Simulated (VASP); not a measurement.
# SbMo (WC type) (P-6m2) in VASP: a series of runs

Runs on SbMo (WC type). Level: PBEsol. Tasks: relaxation of cell and atoms.

Program: VASP 6.6.1. These are calculated values, not measurements. Logs are shortened: lines on timing, memory, paths and dates and some standing lists are left out, and cuts for length are marked.

### 1 The cell of the first run

It takes space group P-6m2 (No. 187, hexagonal). Conventional cell: a = 2.881 Å, b = 2.881 Å, c = 3.839 Å, α = 90.00°, β = 90.00°, γ = 120.00°. Within 3.4 Å of Mo (site symmetry -6m2) lie 6 Sb at 2.54 Å and 6 Mo at 2.88 Å. Within 3.4 Å of Sb (site symmetry -6m2) lie 6 Mo at 2.54 Å and 6 Sb at 2.88 Å.

### 2 Relaxation of cell and atoms, PBEsol, target pressure 93 GPa, at which the enthalpy is minimised

Input file INCAR:

```
SYSTEM = SbMo
ALGO = Normal
EDIFF = 1E-6
EDIFFG = -0.005
ENCUT = 600
GGA = PS
IBRION = 2
ISIF = 3
ISMEAR = -1
LASPH = .True.
LCHARG = .False.
LREAL = .False.
LWAVE = .False.
NELM = 80
NSW = 32
PREC = Accurate
PSTRESS = 930.0
SIGMA = 0.08
```

Input file KPOINTS:

```
k-points
0
Gamma
  13 13 12
  0 0 0
```

Input file POSCAR:

```
SbMo
1.0
    2.8809725704      0.0000000000      0.0000000000
   -1.4404862852      2.4949954336      0.0000000000
    0.0000000000      0.0000000000      3.8392494710
Mo Sb
1 1
Direct
    0.0000000000      0.0000000000      0.0000000000
    0.3333333333      0.6666666667      0.5000000000
```

Potentials or basis: VASP PAW PBE potentials, release 64 (Mo_sv, Sb).

Started as:

```
$ cat potpaw_PBE.64/Mo_sv/POTCAR potpaw_PBE.64/Sb/POTCAR > POTCAR
$ mpirun -np 1 vasp_std > vasp.out
```

OUTCAR:

```text
SYSTEM = SbMo
   EDIFF = 1E-6
   EDIFFG = -0.005
   ENCUT = 600
   GGA = PS
   IBRION = 2
   ISIF = 3
   ISMEAR = -1
   LASPH = .True.
   LREAL = .False.
   NELM = 80
   NSW = 32
   PREC = Accurate
   PSTRESS = 930.0

 ion  position               nearest neighbor table
   1  0.000  0.000  0.000-   2 2.54   2 2.54   2 2.54   2 2.54   2 2.54   2 2.54
   2  0.333  0.667  0.500-   1 2.54   1 2.54   1 2.54   1 2.54   1 2.54   1 2.54

  LATTYP: Found a hexagonal cell.
 ALAT       =     2.8809725704
 C/A-ratio  =     1.3326227089

  Lattice vectors:

 A1 = (   2.8809725704,   0.0000000000,   0.0000000000)
 A2 = (  -1.4404862852,   2.4949954336,   0.0000000000)
 A3 = (   0.0000000000,   0.0000000000,   3.8392494710)

Analysis of symmetry for initial positions (statically):
=====================================================================
 Subroutine PRICEL returns:
 Original cell was already a primitive cell.

 Routine SETGRP: Setting up the symmetry group for a
 hexagonal supercell.

 Subroutine GETGRP returns: Found 12 space group operations
 (whereof 12 operations were pure point group operations)
 out of a pool of 24 trial point group operations.

The static configuration has the point symmetry D_3h.

Analysis of symmetry for dynamics (positions and initial velocities):
=====================================================================
 Subroutine PRICEL returns:
 Original cell was already a primitive cell.

 Routine SETGRP: Setting up the symmetry group for a
 hexagonal supercell.

 Subroutine GETGRP returns: Found 12 space group operations
 (whereof 12 operations were pure point group operations)
 out of a pool of 24 trial point group operations.

The dynamic configuration has the point symmetry D_3h.

 Subroutine INISYM returns: Found 12 space group operations
 (whereof 12 operations are pure point group operations),
 and found     1 'primitive' translations

----------------------------------------------------------------------------------------

                                     Primitive cell

  volume of cell :      27.5966

  direct lattice vectors                    reciprocal lattice vectors
     2.880972570  0.000000000  0.000000000     0.347105006  0.200401168  0.000000000
    -1.440486285  2.494995434  0.000000000     0.000000000  0.400802337  0.000000000
     0.000000000  0.000000000  3.839249471     0.000000000  0.000000000  0.260467575

  length of vectors
     2.880972570  2.880972570  3.839249471     0.400802337  0.400802337  0.260467575

  position of ions in fractional coordinates (direct lattice)
     0.000000000  0.000000000  0.000000000
     0.333333333  0.666666667  0.500000000

  ion indices of the primitive-cell ions
   primitive index   ion index
                 1           1
                 2           2

----------------------------------------------------------------------------------------

 KPOINTS: k-points

Automatic generation of k-mesh.
 Grid dimensions read from file:
 generate k-points for:   13   13   12

 Generating k-lattice:

  Cartesian coordinates                     Fractional coordinates (reciprocal lattice)
     0.026700385  0.015415474  0.000000000     0.076923077  0.000000000  0.000000000
     0.000000000  0.030830949  0.000000000     0.000000000  0.076923077  0.000000000
     0.000000000  0.000000000  0.021705631     0.000000000  0.000000000  0.083333333

  Length of vectors
     0.030830949  0.030830949  0.021705631

  Shift w.r.t. Gamma in fractional coordinates (k-lattice)
     0.000000000  0.000000000  0.000000000

 Subroutine IBZKPT returns following result:
 ===========================================

 Found    147 irreducible k-points:

 Following reciprocal coordinates:
            Coordinates               Weight
  0.000000  0.000000  0.000000      1.000000
  0.076923  0.000000  0.000000      6.000000
  0.153846 -0.000000  0.000000      6.000000
  0.230769 -0.000000  0.000000      6.000000
  0.307692 -0.000000  0.000000      6.000000
  0.384615 -0.000000  0.000000      6.000000
[... 16 lines left out ...]
  0.076923  0.000000  0.083333     12.000000
  0.153846 -0.000000  0.083333     12.000000
 [... further k-points ...]
   k-points           NKPTS =    147   k-points in BZ     NKDIM =    147   number of bands    NBANDS=     13
   number of dos      NEDOS =    301   number of ions     NIONS =      2
   total plane-waves  NPLWV =  18432
   dimension x,y,z NGX =    24 NGY =   24 NGZ =   32
   dimension x,y,z NGXF=    48 NGYF=   48 NGZF=   64
   ions per type =               1   1
   NGX,Y,Z   is equivalent  to a cutoff of  13.85, 13.85, 13.86 a.u.
   NGXF,Y,Z  is equivalent  to a cutoff of  27.70, 27.70, 27.71 a.u.
 SYSTEM =  SbMo
   PREC   = accura    normal or accurate (medium, high low for compatibility)
   ISTART =      0    job   : 0-new  1-cont  2-samecut
   ICHARG =      2    charge: 1-file 2-atom 10-const
   ISPIN  =      1    spin polarized calculation?
   LNONCOLLINEAR =      F non collinear calculations
   LSORBIT =      F    spin-orbit coupling
   LASPH  =      T    aspherical Exc in radial PAW
   ENCUT  =  600.0 eV  44.10 Ry    6.64 a.u.   5.75  5.75  7.67*2*pi/ulx,y,z
   NELM   =     80;   NELMIN=  2; NELMDL= -5     # of ELM steps
   EDIFF  = 0.1E-05   stopping-criterion for ELM
   LREAL  =      F    real-space projection
   EDIFFG = -.5E-02   stopping-criterion for IOM
   NSW    =     32    number of steps for IOM
   IBRION =      2    ionic relax: 0-MD 1-quasi-New 2-CG
   NFREE  =      1    steps in history (QN), initial steepest desc. (CG)
   ISIF   =      3    stress and relaxation
   ISYM   =      2    0-nonsym 1-usesym 2-fastsym
   POTIM  = 0.5000    time-step for ionic-motion
   TEBEG  =    0.0;   TEEND  =   0.0 temperature during run
   PSTRESS=  930.0 pullay stress
   NELECT =      19.0000    total number of electrons
   NUPDOWN=      -1.0000    fix difference up-down
   EMIN   =  10.00;   EMAX   =-10.00  energy-range for DOS
   EFERMI =   0.00;   METHOD = LEGACY
   ISMEAR =    -1;   SIGMA  =   0.08  broadening in eV -4-tet -1-fermi 0-gaus
   EFERMI_NEDOS =   21; number of points for ismear=-14 and -15
   IALGO  =     38    algorithm
   IMIX   =      4    mixing-type and parameters
     AMIX     =   0.40;   BMIX     =  1.00
     AMIX_MAG =   1.60;   BMIX_MAG =  1.00
  volume/ion in A,a.u.               =      13.80        93.12
  Fermi-wavevector in a.u.,A,eV,Ry     =   1.445576  2.731743 28.431962  2.089690
  Thomas-Fermi vector in A             =   2.563742
   LORBIT       =      0    0 simple, 1 ext, 2 COOP (PROOUT), +10 PAW based schemes
   GGA     = PS    functional components
   LHFCALC =     F    Hartree Fock is set to
   AEXX    =    0.0000 exact exchange contribution
   IVDW    =     0    specifies the selected vdW correction
   LEPSILON=     F    determine dielectric tensor
   LRPA    =     F    only Hartree local field effects (RPA)
 conjugate gradient relaxation of ions
 non-spin polarized calculation
  energy-cutoff  :      600.00
  volume of cell :       27.60
 maximum number of plane-waves:       939
 NGX is ok and might be reduce to    24

--------------------------------------- Ionic step        1  -------------------------------------------

 number of electron      18.9999999 magnetization

 Free energy of the ion-electron system (eV)
  ---------------------------------------------------
  ext. energy  EPLUGINS =         0.00000000
  ---------------------------------------------------
  free energy    TOTEN  =       -13.70585750 eV

  energy without entropy =      -13.67702416  energy(sigma->0) =      -13.69144083

------------------------ aborting loop because EDIFF is reached ----------------------------------------

  FORCE on cell =-STRESS in cart. coord.  units (eV):
  Direction    XX          YY          ZZ          XY          YZ          ZX
  --------------------------------------------------------------------------------------
  -------------------------------------------------------------------------------------
  Total       16.2441570     16.2441570     16.0604422     -0.0000000      0.0000000      0.0000000
  in kB      943.0887150    943.0887150    932.4227672     -0.0000000      0.0000000      0.0000000
  external PRESSURE =       9.5333990 kB  Pullay stress =     930.0000000 kB
[... 137 lines left out ...]
  enthalpy is  TOTEN    =         2.3125018854 eV   P V=       16.0513099872

--------------------------------------- Ionic step        5  -------------------------------------------

 number of electron      18.9999999 magnetization

 Free energy of the ion-electron system (eV)
  ---------------------------------------------------
  ext. energy  EPLUGINS =         0.00000000
  ---------------------------------------------------
  free energy    TOTEN  =       -13.74038964 eV

  energy without entropy =      -13.71125680  energy(sigma->0) =      -13.72582322

 E-fermi :  17.1285     XC(G=0): -13.7988

 val. band max:       17.1169704890   @ k =   0.3077   0.3077   0.4167
 cond. band min:      17.1299278543   @ k =   0.3846  -0.0000   0.3333
 fundamental gap:      0.0129573653
 Fermi energy:        17.1284738837

 k-point     1 :       0.0000    0.0000    0.0000
  band No.  band energies     occupation
      1     -43.4345      2.00000
      2     -17.9520      2.00000
      3     -17.2170      2.00000
      4     -17.2170      2.00000
      5       1.1081      2.00000
      6      12.0079      2.00000
      7      13.7068      2.00000
      8      15.2021      2.00000
      9      15.2021      2.00000
     10      17.6449      0.00314
     11      17.6449      0.00314
     12      23.6357      0.00000
     13      26.0233      0.00000
[... 353 lines left out ...]
 k-point    24 :       0.1538   -0.0000    0.0833
  band No.  band energies     occupation
      1     -43.4055      2.00000
      2     -17.9134      2.00000
      3     -17.4352      2.00000
      4     -17.2662      2.00000
      5       1.8461      2.00000
      6      12.1037      2.00000
      7      13.1970      2.00000
      8      14.3624      2.00000
      9      15.8809      2.00000
     10      17.4125      0.05579
     11      18.6551      0.00000
     12      21.8025      0.00000
     13      23.9102      0.00000

 [... further k-points ...]

------------------------ aborting loop because EDIFF is reached ----------------------------------------

  FORCE on cell =-STRESS in cart. coord.  units (eV):
  Direction    XX          YY          ZZ          XY          YZ          ZX
  --------------------------------------------------------------------------------------
  -------------------------------------------------------------------------------------
  Total       16.0611808     16.0611808     16.0612795      0.0000000      0.0000000      0.0000000
  in kB      930.4826847    930.4826848    930.4884080      0.0000000      0.0000000      0.0000000
  external PRESSURE =       0.4845925 kB  Pullay stress =     930.0000000 kB
[... 17 lines left out ...]
  FREE ENERGIE OF THE ION-ELECTRON SYSTEM (eV)
  ---------------------------------------------------
  free  energy   TOTEN  =       -13.7403896423 eV

  energy  without entropy=      -13.7112568046  energy(sigma->0) =      -13.72582322

  enthalpy is  TOTEN    =         2.3124594325 eV   P V=       16.0528490748

 reached required accuracy - stopping structural energy minimisation
```

Wall time 2 min (1 thread of Intel Xeon Platinum 8488C (Sapphire Rapids), shared host); peak memory 0.21 GiB.

What came out:

| Item | Value |
| --- | --- |
| Free energy | -13.7404 eV |
| Relaxed volume | 13.83 Å³/atom |
| Relaxed cell | a = 2.886 Å, b = 2.886 Å, c = 3.833 Å, α = 90.00°, β = 90.00°, γ = 120.00° |
| Space group after relaxing (to 0.1 Å) | P-6m2 (No. 187) |
| Energy change on relaxing (the run minimises the enthalpy) | -17.3 meV/atom |
| Ionic steps | 5 |
| Pressure after relaxing | 93.0 GPa |
| Band gap on the k mesh | zero (an odd number of electrons rules out a gap without spin polarisation) |

The path:
| step | energy change (eV) | largest force (eV/Å) | pressure (GPa) | volume (Å³) |
| --- | --- | --- | --- | --- |
| 1 | 0.0000 | 0.0000 | 93.95 | 27.60 |
| 2 | -0.1871 | 0.0000 | 87.91 | 27.93 |
| 3 | -0.0372 | 0.0000 | 92.77 | 27.66 |
| 4 | -0.0330 | 0.0000 | 93.17 | 27.65 |
| 5 | -0.0345 | 0.0000 | 93.05 | 27.66 |

Final structure:
```cif
data_structure
_symmetry_space_group_name_H-M 'P 1'
_symmetry_Int_Tables_number 1
_cell_length_a 2.8864
_cell_length_b 2.8864
_cell_length_c 3.8329
_cell_angle_alpha 90.000
_cell_angle_beta 90.000
_cell_angle_gamma 120.000
_cell_volume 27.66
loop_
_atom_site_label
_atom_site_type_symbol
_atom_site_fract_x
_atom_site_fract_y
_atom_site_fract_z
_atom_site_occupancy
Mo1 Mo 0.00000 0.00000 0.00000 1
Sb1 Sb 0.33333 0.66667 0.50000 1
```

Caveat: the cell is relaxed towards a set pressure, so the run minimises the enthalpy, not the energy; the PAW data sets were made with another functional, which shifts forces and pressure a little; spin-orbit coupling is left out, which moves the levels of the heavy elements; an odd number of electrons without spin polarisation forces a metal; a magnetic or distorted state may lie lower.

### 3 Relaxation of cell and atoms, PBEsol, target pressure 93 GPa, at which the enthalpy is minimised

This run uses another cell than the first one, of 14.65 Å³/atom.

Input file INCAR:

```
SYSTEM = SbMo
PREC     = Accurate       ! precision mode
ENCUT    = 600            ! plane-wave cutoff, eV
EDIFF    = 1E-6           ! SCF threshold, eV
ISMEAR   = -1             ! smearing method
SIGMA    = 0.08           ! smearing width, eV
LREAL    = .False.        ! projectors in reciprocal space
LASPH    = .True.         ! aspherical terms in the spheres
NELM     = 60             ! most SCF steps
ALGO     = Normal         ! electronic algorithm
ISIF     = 3              ! what is computed and relaxed
LWAVE    = .False.        ! write WAVECAR
LCHARG   = .False.        ! write CHGCAR
GGA      = PS             ! functional
IBRION   = 2              ! ionic algorithm
NSW      = 60             ! ionic steps
EDIFFG   = -0.005         ! ionic threshold
PSTRESS  = 930.0
```

Input file KPOINTS:

```
Automatic mesh
0
Gamma
  13 13 12
  0 0 0
```

Input file POSCAR:

```
SbMo
1.0
    3.2564434504      0.0000000000      0.0000000000
   -1.6282217252      2.8201627541      0.0000000000
    0.0000000000      0.0000000000      3.1913145814
Mo Sb
1 1
Direct
    0.0000000000      0.0000000000      0.0000000000
    0.3333333333      0.6666666667      0.5000000000
```

Potentials or basis: VASP PAW PBE potentials, release 64 (Mo_sv, Sb).

Started as:

```
$ cat potpaw_PBE.64/Mo_sv/POTCAR potpaw_PBE.64/Sb/POTCAR > POTCAR
$ mpirun -np 1 vasp_std > vasp.out
```

OUTCAR:

```text
SYSTEM = SbMo
   PREC = Accurate
   ENCUT = 600
   EDIFF = 1E-6
   ISMEAR = -1
   LREAL = .False.
   LASPH = .True.
   NELM = 60
   ISIF = 3
   GGA = PS
   IBRION = 2
   NSW = 60
   EDIFFG = -0.005
   PSTRESS = 930.0

 ion  position               nearest neighbor table
   1  0.000  0.000  0.000-   2 2.47   2 2.47   2 2.47   2 2.47   2 2.47   2 2.47
   2  0.333  0.667  0.500-   1 2.47   1 2.47   1 2.47   1 2.47   1 2.47   1 2.47

  LATTYP: Found a hexagonal cell.
 ALAT       =     3.2564434504
 C/A-ratio  =     0.9800000000

  Lattice vectors:

 A1 = (   3.2564434504,   0.0000000000,   0.0000000000)
 A2 = (  -1.6282217252,   2.8201627541,   0.0000000000)
 A3 = (   0.0000000000,   0.0000000000,   3.1913145814)

Analysis of symmetry for initial positions (statically):
=====================================================================
[... 386 lines left out ...]
      3     -17.2203      2.00000
      4     -17.2203      2.00000
      5       1.1081      2.00000
      6      12.0067      2.00000
      7      13.7082      2.00000
      8      15.1984      2.00000
      9      15.1984      2.00000
     10      17.6412      0.00318
     11      17.6412      0.00318
     12      23.6360      0.00000
     13      26.0185      0.00000
[... 354 lines left out ...]
  band No.  band energies     occupation
      1     -43.4077      2.00000
      2     -17.9150      2.00000
      3     -17.4382      2.00000
      4     -17.2694      2.00000
      5       1.8460      2.00000
      6      12.1025      2.00000
      7      13.1963      2.00000
      8      14.3589      2.00000
      9      15.8769      2.00000
     10      17.4089      0.05643
     11      18.6531      0.00000
     12      21.7997      0.00000
     13      23.9053      0.00000

 [... further k-points ...]

------------------------ aborting loop because EDIFF is reached ----------------------------------------

  FORCE on cell =-STRESS in cart. coord.  units (eV):
  Direction    XX          YY          ZZ          XY          YZ          ZX
  --------------------------------------------------------------------------------------
  -------------------------------------------------------------------------------------
  Total       16.0592058     16.0592058     16.0570241      0.0000000     -0.0000000     -0.0000000
  in kB      930.2601840    930.2601842    930.1338061      0.0000000     -0.0000000     -0.0000000
  external PRESSURE =       0.2180581 kB  Pullay stress =     930.0000000 kB
[... 21 lines left out ...]
  energy  without entropy=      -13.7126222894  energy(sigma->0) =      -13.72720200

  enthalpy is  TOTEN    =         2.3129324864 eV   P V=       16.0547142049

 reached required accuracy - stopping structural energy minimisation
```

OSZICAR:

```text
N       E                     dE             d eps       ncg     rms          rms(c)
DAV:   1     0.161273592855E+03    0.16127E+03   -0.10255E+04  3822   0.152E+03
DAV:   2    -0.103602035754E+02   -0.17163E+03   -0.16802E+03  4657   0.392E+02
DAV:   3    -0.142823036057E+02   -0.39221E+01   -0.38746E+01  4715   0.613E+01
DAV:   4    -0.143169290944E+02   -0.34625E-01   -0.34616E-01  4293   0.677E+00
[... 102 lines left out ...]
DAV:   1    -0.137419620284E+02   -0.73192E-02   -0.71998E-03  3932   0.964E-01    0.116E-01
DAV:   2    -0.137418080948E+02    0.15393E-03   -0.45475E-04  4047   0.208E-01    0.329E-02
DAV:   3    -0.137417854612E+02    0.22634E-04   -0.38777E-05  4353   0.578E-02    0.151E-02
DAV:   4    -0.137417819189E+02    0.35423E-05   -0.80631E-06  4257   0.287E-02    0.421E-03
DAV:   5    -0.137417817185E+02    0.20042E-06   -0.33261E-07  1991   0.612E-03
  12 F= 0.23129325E+01 E0= 0.23275122E+01  d E =-.262343E-03
```

It took 5.6 min on 1 thread of Intel Xeon Platinum 8488C (Sapphire Rapids), shared host; peak memory 0.23 GiB.

What came out:

```yaml
Free_energy: -13.7418 eV
Relaxed_volume: 13.83 Å³/atom
Relaxed_cell: a = 2.887 Å, b = 2.887 Å, c = 3.832 Å, α = 90.00°, β = 90.00°, γ = 120.00°
Space_group_after_relaxing_to_0.1_Å: P-6m2 (No. 187)
Energy_change_on_relaxing_the_run_minimises_the_enthalpy: +104.0 meV/atom
Ionic_steps: 12
Pressure_after_relaxing: 93.0 GPa
Band_gap_on_the_k_mesh: zero (an odd number of electrons rules out a gap without spin polarisation)
```

Step by step:
```
step  energy change (eV)  largest force (eV/Å)  pressure (GPa)  volume (Å³)
   1              0.0000                0.0000           85.50        29.31
   2              1.5570                0.0000          136.51        26.32
   3              0.9841                0.0000          118.04        27.25
   4              0.7495                0.0000          111.77        27.35
   5              0.3467                0.0000           99.08        27.46
   6              1.7658                0.0000          109.45        26.79
   7              0.3387                0.0000           97.47        27.44
   8              0.3422                0.0000           97.23        27.43
   9              0.2127                0.0000           93.40        27.65
  10              0.2260                0.0000           93.79        27.63
  11              0.2152                0.0000           93.34        27.65
  12              0.2081                0.0000           93.02        27.66
```

Final structure:
```xyz
2
Lattice="2.8868 0.0000 0.0000 -1.4434 2.5001 0.0000 0.0000 0.0000 3.8322" Properties=species:S:1:pos:R:3 pbc="T T T"
Mo    0.0000    0.0000    0.0000
Sb    0.0000    1.6667    1.9161
```

Caveat: the cell is relaxed towards a set pressure, so the run minimises the enthalpy, not the energy; a cell axis changed by over 15 % at a fixed basis, so the end point is rough; the PAW data sets were made with another functional, which shifts forces and pressure a little; spin-orbit coupling is left out, which moves the levels of the heavy elements; an odd number of electrons without spin polarisation forces a metal; a magnetic or distorted state may lie lower.
